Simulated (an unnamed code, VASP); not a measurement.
**Two plane-wave programs on Cr**

File INCAR:

```
SYSTEM = Cr
ALGO = Normal
EDIFF = 1E-7
EDIFFG = -0.002
ENCUT = 500
GGA = PE
GGA_COMPAT = .FALSE.
IBRION = 2
ISIF = 3
ISMEAR = 0
IVDW = 12
LASPH = .TRUE.
LCHARG = .FALSE.
LREAL = .FALSE.
LWAVE = .FALSE.
NELM = 120
NELMIN = 4
NSW = 100
PREC = Accurate
SIGMA = 0.1
```

File KPOINTS:

```
k-points
0
G
  20 20 20
  0 0 0
```

File POSCAR:

```
Cr
1.0
   -1.4000000000      1.4000000000      1.4000000000
    1.4000000000     -1.4000000000      1.4000000000
    1.4000000000      1.4000000000     -1.4000000000
Cr
1
Direct
    0.0000000000      0.0000000000      0.0000000000
```

Input for the unnamed code:

```yaml
crystal:
  lattice:
    - [-1.4, 1.4, 1.4]
    - [1.4, -1.4, 1.4]
    - [1.4, 1.4, -1.4]
  atoms:
    - { symbol: Cr, position: [0.0, 0.0, 0.0] }
basis:
  ecutwfc: 420
kpoints:
  mp_grid: { grid: [20, 20, 20] }
hamiltonian:
  xc: pbe
  dispersion: d3bj
  pseudopotentials: { kind: paw, paw: { folder: soft_1 } }
scf:
  occupations: { method: gaussian, width: 0.1 }
output:
  forces: true
  stress: true
  eigenvalues: true
relax:
  adjacent_minimum: "off"
  f_tol: 0.002
  max_steps: 80
  cell: { stress_tol: 0.02 }
```

Alike in both runs: task relaxation of cell and atoms; functional PBE; dispersion D3(BJ); k mesh 20 × 20 × 20; occupations gaussian, width 0.1 eV; no spin polarisation.

|  | VASP | unnamed code |
| --- | --- | --- |
| version | VASP 6.6.1 | unnamed code |
| potentials or method | VASP PAW PBE potentials, release 64 (Cr_pv) | scalar-relativistic, plane waves, PAW |
| plane-wave cutoff (eV) | 500 | 420 |
| valence electrons in the cell | 12 | 14 |

VASP gave:

* gap on the k mesh at the Fermi level, each at its own relaxed structure (eV): none
* relaxed volume (Å³/atom): 11.20
* relaxed length of the cell vector where the two differ most in proportion (Å): 2.441

Question: Which values does the unnamed code return?

Answer: gap on the k mesh at the Fermi level, each at its own relaxed structure (eV): none; relaxed volume (Å³/atom): 11.23; relaxed length of the cell vector where the two differ most in proportion (Å): 2.444.

A gap of «none» marks a metal or a gap that the smearing closes. VASP's potentials hold 12 valence electrons a cell and the unnamed code's 14, so a difference there can come from the potentials and not from the codes.

How long it took:

- unnamed code: 2.2 s of wall time on 6 threads of an Arm Neoverse V2, started by `dft run input.yaml --threads 6 --pin off --max-ram 17408MiB --backend cpu --events-out ev --progress --plain --runs-dir out`.

Each run was timed once on a host shared with other jobs, which can slow it. The unnamed code's time covers its whole relaxation, of 5 steps. The unnamed code was a development build. These times show the scale of the cost.
